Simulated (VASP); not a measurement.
# YbRu3 in VASP: a series of runs

Runs on YbRu3. Level: PBEsol. Tasks: single point.

Program: VASP 6.6.1. These are calculated values, not measurements. Logs are shortened: lines on timing, memory, paths and dates and some standing lists are left out, and cuts for length are marked.

### 1 The cell of the first run

The structure is tetragonal, space group P4/mmm (No. 123). Conventional cell: a = 3.943 Å, b = 3.943 Å, c = 4.061 Å, α = 90.00°, β = 90.00°, γ = 90.00°. Within 3.7 Å of Yb (site symmetry 4/mmm) lie 12 Ru at 2.79 to 2.83 Å. Ru (site symmetry mmm) has 8 Ru at 2.79 to 2.83 Å and 4 Yb at 2.83 Å within 3.7 Å. Ru (site symmetry 4/mmm) has 4 Yb at 2.79 Å and 8 Ru at 2.83 Å within 3.7 Å.

### 2 Single point, PBEsol

INCAR reads:

```
SYSTEM = YbRu3
PREC     = Accurate       ! precision mode
ENCUT    = 600            ! plane-wave cutoff, eV
EDIFF    = 1E-6           ! SCF threshold, eV
ISMEAR   = 0              ! smearing method
SIGMA    = 0.05           ! smearing width, eV
LREAL    = .FALSE.        ! projectors in reciprocal space
LASPH    = .TRUE.         ! aspherical terms in the spheres
NELM     = 200            ! most SCF steps
ALGO     = Normal         ! electronic algorithm
ISIF     = 2              ! what is computed and relaxed
LWAVE    = .FALSE.        ! write WAVECAR
LCHARG   = .FALSE.        ! write CHGCAR
GGA      = PS             ! functional
NBANDS   = 41             ! bands
GGA_COMPAT= .FALSE.      
LMAXMIX  = 6              ! l up to which the mixer works
```

KPOINTS reads:

```
regular mesh
0
G
  8 8 8
  0 0 0
```

POSCAR reads:

```
YbRu3
1.0
    3.9430422877      0.0000000000      0.0000000000
    0.0000000000      3.9430422877      0.0000000000
    0.0000000000      0.0000000000      4.0613335563
Yb Ru
1 3
Direct
    0.0000000000      0.0000000000      0.0000000000
    0.0000000000      0.5000000000      0.5000000000
    0.5000000000      0.5000000000      0.0000000000
    0.5000000000      0.0000000000      0.5000000000
```

Potentials or basis: VASP PAW PBE potentials, release 64 (Yb, Ru_pv).

The run is started by

```sh
$ cat potpaw_PBE.64/Yb/POTCAR potpaw_PBE.64/Ru_pv/POTCAR > POTCAR
$ mpirun -np 1 vasp_std > vasp.out
```

OUTCAR:

```text
SYSTEM = YbRu3
   PREC = Accurate
   ENCUT = 600
   EDIFF = 1E-6
   ISMEAR = 0
   LREAL = .FALSE.
   LASPH = .TRUE.
   NELM = 200
   ISIF = 2
   GGA = PS

 ion  position               nearest neighbor table
   1  0.000  0.000  0.000-   3 2.79   3 2.79   3 2.79   3 2.79   4 2.83   2 2.83   2 2.83   2 2.83
                             4 2.83   4 2.83   4 2.83   2 2.83
   2  0.000  0.500  0.500-   4 2.79   4 2.79   4 2.79   4 2.79   3 2.83   1 2.83   3 2.83   1 2.83
                             3 2.83   1 2.83   3 2.83   1 2.83
   3  0.500  0.500  0.000-   1 2.79   1 2.79   1 2.79   1 2.79   4 2.83   2 2.83   4 2.83   4 2.83
                             4 2.83   2 2.83   2 2.83   2 2.83
   4  0.500  0.000  0.500-   2 2.79   2 2.79   2 2.79   2 2.79   3 2.83   1 2.83   3 2.83   3 2.83
                             1 2.83   3 2.83   1 2.83   1 2.83

  LATTYP: Found a simple tetragonal cell.
 ALAT       =     3.9430422877
 C/A-ratio  =     1.0300000000

  Lattice vectors:

 A1 = (   3.9430422877,   0.0000000000,   0.0000000000)
 A2 = (   0.0000000000,   3.9430422877,   0.0000000000)
 A3 = (   0.0000000000,   0.0000000000,   4.0613335563)

Analysis of symmetry for initial positions (statically):
=====================================================================
 Subroutine PRICEL returns:
 Original cell was already a primitive cell.

 Routine SETGRP: Setting up the symmetry group for a
 simple tetragonal supercell.

 Subroutine GETGRP returns: Found 16 space group operations
 (whereof 16 operations were pure point group operations)
 out of a pool of 16 trial point group operations.

The static configuration has the point symmetry D_4h.

Analysis of symmetry for dynamics (positions and initial velocities):
=====================================================================
 Subroutine PRICEL returns:
 Original cell was already a primitive cell.

 Routine SETGRP: Setting up the symmetry group for a
 simple tetragonal supercell.

 Subroutine GETGRP returns: Found 16 space group operations
 (whereof 16 operations were pure point group operations)
 out of a pool of 16 trial point group operations.

The dynamic configuration has the point symmetry D_4h.

 Subroutine INISYM returns: Found 16 space group operations
 (whereof 16 operations are pure point group operations),
 and found     1 'primitive' translations

----------------------------------------------------------------------------------------

                                     Primitive cell
[... 90 lines left out ...]
   LNONCOLLINEAR =      F non collinear calculations
   LSORBIT =      F    spin-orbit coupling
   LASPH  =      T    aspherical Exc in radial PAW
   ENCUT  =  600.0 eV  44.10 Ry    6.64 a.u.   7.88  7.88  8.11*2*pi/ulx,y,z
   NELM   =    200;   NELMIN=  2; NELMDL= -5     # of ELM steps
   EDIFF  = 0.1E-05   stopping-criterion for ELM
   LREAL  =      F    real-space projection
   EDIFFG = 0.1E-04   stopping-criterion for IOM
   NSW    =      0    number of steps for IOM
   IBRION =     -1    ionic relax: 0-MD 1-quasi-New 2-CG
   NFREE  =      0    steps in history (QN), initial steepest desc. (CG)
   ISIF   =      2    stress and relaxation
   ISYM   =      2    0-nonsym 1-usesym 2-fastsym
   POTIM  = 0.5000    time-step for ionic-motion
   TEBEG  =    0.0;   TEEND  =   0.0 temperature during run
   PSTRESS=    0.0 pullay stress
   NELECT =      66.0000    total number of electrons
   NUPDOWN=      -1.0000    fix difference up-down
   EMIN   =  10.00;   EMAX   =-10.00  energy-range for DOS
   EFERMI =   0.00;   METHOD = LEGACY
   ISMEAR =     0;   SIGMA  =   0.05  broadening in eV -4-tet -1-fermi 0-gaus
   EFERMI_NEDOS =   21; number of points for ismear=-14 and -15
   IALGO  =     38    algorithm
   IMIX   =      4    mixing-type and parameters
     AMIX     =   0.40;   BMIX     =  1.00
     AMIX_MAG =   1.60;   BMIX_MAG =  1.00
  volume/ion in A,a.u.               =      15.79       106.53
  Fermi-wavevector in a.u.,A,eV,Ry     =   1.661418  3.139625 37.556304  2.760310
  Thomas-Fermi vector in A             =   2.748485
   LORBIT       =      0    0 simple, 1 ext, 2 COOP (PROOUT), +10 PAW based schemes
   GGA     = PS    functional components
   LHFCALC =     F    Hartree Fock is set to
   AEXX    =    0.0000 exact exchange contribution
   IVDW    =     0    specifies the selected vdW correction
   LEPSILON=     F    determine dielectric tensor
   LRPA    =     F    only Hartree local field effects (RPA)
 non-spin polarized calculation
 Gauss-broadening in eV      SIGMA  =   0.05
  energy-cutoff  :      600.00
  volume of cell :       63.14
 maximum number of plane-waves:      2124
 NGX is ok and might be reduce to    32
   NGX = 15   NGY = 15   NGZ = 17

 number of electron      65.9999990 magnetization

 Free energy of the ion-electron system (eV)
  ---------------------------------------------------
  ext. energy  EPLUGINS =         0.00000000
  ---------------------------------------------------
  free energy    TOTEN  =       -33.04495860 eV

  energy without entropy =      -33.03304610  energy(sigma->0) =      -33.03900235

 E-fermi :   8.5354     XC(G=0): -13.5148

 val. band max:        8.5326427639   @ k =   0.5000   0.2500   0.1250
 cond. band min:       8.5356565374   @ k =   0.3750   0.2500   0.5000
 fundamental gap:      0.0030137735
 Fermi energy:         8.5354061026

 k-point     1 :       0.0000    0.0000    0.0000
  band No.  band energies     occupation
      1     -42.3445      2.00000
      2     -33.9364      2.00000
      3     -33.9364      2.00000
      4     -33.9189      2.00000
      5     -33.6284      2.00000
      6     -33.6085      2.00000
[... 1045 lines left out ...]
     40      13.1958      0.00000
     41      14.6360      0.00000

 [... further k-points ...]
[... 5 lines left out ...]
  --------------------------------------------------------------------------------------
  -------------------------------------------------------------------------------------
  Total       -1.8114249     -1.8114249     -2.7800454      0.0000000     -0.0000000      0.0000000
  in kB      -45.9620496    -45.9620496    -70.5392676      0.0000000     -0.0000000      0.0000000
  external PRESSURE =     -54.1544556 kB  Pullay stress =       0.0000000 kB

 VOLUME and BASIS-vectors are now :
 -----------------------------------------------------------------------------
  energy-cutoff  :      600.00
  volume of cell :       63.14
      direct lattice vectors                 reciprocal lattice vectors
     3.943042288  0.000000000  0.000000000     0.253611280  0.000000000  0.000000000
     0.000000000  3.943042288  0.000000000     0.000000000  0.253611280  0.000000000
     0.000000000  0.000000000  4.061333556     0.000000000  0.000000000  0.246224543

 POSITION                                       TOTAL-FORCE (eV/Angst)
 -----------------------------------------------------------------------------------
      0.00000      0.00000      0.00000         0.000000      0.000000      0.000000
      0.00000      1.97152      2.03067         0.000000      0.000000      0.000000
      1.97152      1.97152      0.00000         0.000000      0.000000      0.000000
      1.97152      0.00000      2.03067         0.000000      0.000000      0.000000
 -----------------------------------------------------------------------------------
    total drift:                                0.000000     -0.000000     -0.000000

  FREE ENERGIE OF THE ION-ELECTRON SYSTEM (eV)
  ---------------------------------------------------
  free  energy   TOTEN  =       -33.0449586034 eV

  energy  without entropy=      -33.0330460989  energy(sigma->0) =      -33.03900235
```

It took 5.8 min on 1 thread of Intel Xeon 8259CL, shared host; peak memory 0.35 GiB.

Results:

```yaml
Free_energy: -33.0450 eV
Pressure: -5.4 GPa
Band_gap_on_the_k_mesh: zero (bands 33 and 34 overlap by 1.95 eV)
```

Caveat: the cell stands under tension; the PAW data sets were made with another functional, which shifts forces and pressure a little; spin-orbit coupling is left out, which moves the levels of the heavy elements. Spin polarisation is off, so any magnetic state and its effect on volume and gap are missing.

### 3 Single point, PBEsol (atom 2 (Ru) moved 0.08 Å along y)

INCAR reads:

```
SYSTEM = YbRu3
  PREC = Accurate
  ENCUT = 600
  EDIFF = 1E-6
  ISMEAR = 0
  SIGMA = 0.05
  LREAL = .False.
  LASPH = .True.
  NELM = 200
  ALGO = Normal
  ISIF = 2
  LWAVE = .False.
  LCHARG = .True.
  GGA = PS
  LELF = .True.
  LVHAR = .True.
  NBANDS = 41
  GGA_COMPAT = .False.
  LMAXMIX = 6
```

KPOINTS reads:

```
regular mesh
0
Gamma
  8 8 8
  0 0 0
```

POSCAR reads:

```
YbRu3
1.0
    3.9430422877      0.0000000000      0.0000000000
    0.0000000000      3.9430422877      0.0000000000
    0.0000000000      0.0000000000      3.9430422877
Yb Ru
1 3
Direct
    0.0000000000      0.0000000000      0.0000000000
    0.0000000000      0.5202889024      0.5000000000
    0.5000000000      0.5000000000      0.0000000000
    0.5000000000      0.0000000000      0.5000000000
```

Potentials or basis: VASP PAW PBE potentials, release 64 (Yb, Ru_pv).

The run is started by

```sh
$ cat potpaw_PBE.64/Yb/POTCAR potpaw_PBE.64/Ru_pv/POTCAR > POTCAR
$ mpirun -np 1 vasp_std > vasp.out
```

Run time: 11 min. Hardware: 1 thread of Intel Xeon 8259CL, shared host; peak memory 0.46 GiB.

The run converged. Its results:

```
Free energy            : -33.0597 eV
Pressure               : 0.5 GPa
Largest force          : 0.584 eV/Å
Band gap on the k mesh : zero (bands 33 and 34 overlap by 2.03 eV)
```

Forces in eV/Å, atoms in the order of the input:
```
Yb   0.000  0.584  0.000
Ru   0.000 -0.561  0.000
Ru   0.000 -0.109  0.000
Ru   0.000  0.087  0.000
```

Stress tensor (GPa, compression positive):
```
0.50 0.00 0.00
0.00 0.42 0.00
0.00 0.00 0.72
```

Levels at points of the mesh, in eV from the Fermi level:
```csv
k point,band 29,band 30,band 31,band 32,band 33,band 34,band 35,band 36,band 37,band 38
"(0.00, 0.00, 0.00)",-0.76,-0.76,0.57,0.59,1.63,2.13,2.14,2.15,4.51,4.51
"(0.50, 0.00, 0.00)",-0.68,-0.63,-0.59,-0.20,0.05,0.06,0.11,0.89,2.15,3.81
"(0.00, 0.50, 0.00)",-0.68,-0.63,-0.62,-0.18,0.03,0.04,0.12,0.89,2.14,3.83
"(0.00, 0.00, 0.50)",-0.66,-0.62,-0.62,-0.20,0.04,0.05,0.11,0.89,2.12,3.84
"(0.50, 0.50, 0.00)",-0.66,-0.63,-0.63,-0.62,-0.37,-0.33,-0.09,0.02,0.47,4.23
"(0.00, 0.50, 0.50)",-0.66,-0.63,-0.62,-0.62,-0.33,-0.32,-0.14,0.04,0.48,4.26
"(0.50, 0.00, 0.50)",-0.66,-0.63,-0.62,-0.62,-0.33,-0.32,-0.17,0.03,0.51,4.23
"(0.50, 0.50, 0.50)",-0.77,-0.77,-0.63,-0.60,1.03,1.68,1.69,1.72,2.59,2.60
```

Caveat: the cell differs from its parent crystal (atom 2 (Ru) moved 0.08 Å along y); the PAW data sets were made with another functional, which shifts forces and pressure a little; spin-orbit coupling is left out, which moves the levels of the heavy elements.
